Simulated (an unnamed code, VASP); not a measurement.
## One calculation of BN, two programs

```
B N
1.0
     0.00000    1.86127    1.86127
     1.86127    0.00000    1.86127
     1.81238    1.81238    0.04889
B N
1 1
Direct
  0.00000 0.00000 0.00000
  0.75000 0.75000 0.75000
```

Alike in both runs: task single point; functional LDA; k mesh 12 × 12 × 12; occupations gaussian, width 0.05 eV; no spin polarisation.

|  | VASP | unnamed code |
| --- | --- | --- |
| version | VASP 6.6.1 | unnamed code |
| potentials or method | VASP PAW LDA potentials, release 64 (B, N) | scalar-relativistic, plane waves, PAW |
| plane-wave cutoff (eV) | 600 | 520 |
| valence electrons in the cell | 8 | 8 |

The unnamed code gave:

| Item | Value |
| --- | --- |
| gap on the k mesh at the Fermi level (eV) | 4.20 |
| least direct gap on the mesh (eV) | 8.07 |
| pressure (GPa) | -26.1 |
| traceless stress, the component that is largest in VASP (GPa) | 10.69 |
| rms of the force components (eV/Å) | 0.019 |

Problem. What did VASP give for the same quantities?

Solution. gap on the k mesh at the Fermi level (eV): 4.19; least direct gap on the mesh (eV): 8.06; pressure (GPa): -25.5; traceless stress, the component that is largest in VASP (GPa): 10.77; rms of the force components (eV/Å): 0.026.

The unnamed code warns that its potentials were made for another functional, while VASP's fit it. LDA's correlation is that of Perdew and Zunger in VASP and of Perdew and Wang (1992) in the unnamed code. Atom by atom the forces differ by 0.007 eV/Å (rms over components).

Run times:

|  | VASP | unnamed code |
| --- | --- | --- |
| wall time | not given | 5.2 s |
| run on | 1 core | 1 thread |
| processor | Intel Xeon Platinum 8375C (Ice Lake) | Arm Neoverse N1 |
| launch command | `mpirun -np 1 vasp_std > vasp.out` | `dft run input.yaml --threads 1 --pin off --max-ram 2048MiB --backend cpu --events-out ev --progress --plain --runs-dir out` |

Each run was timed once on a host shared with other jobs, which can slow it. A time includes anything else that the run computed. The unnamed code was a development build.
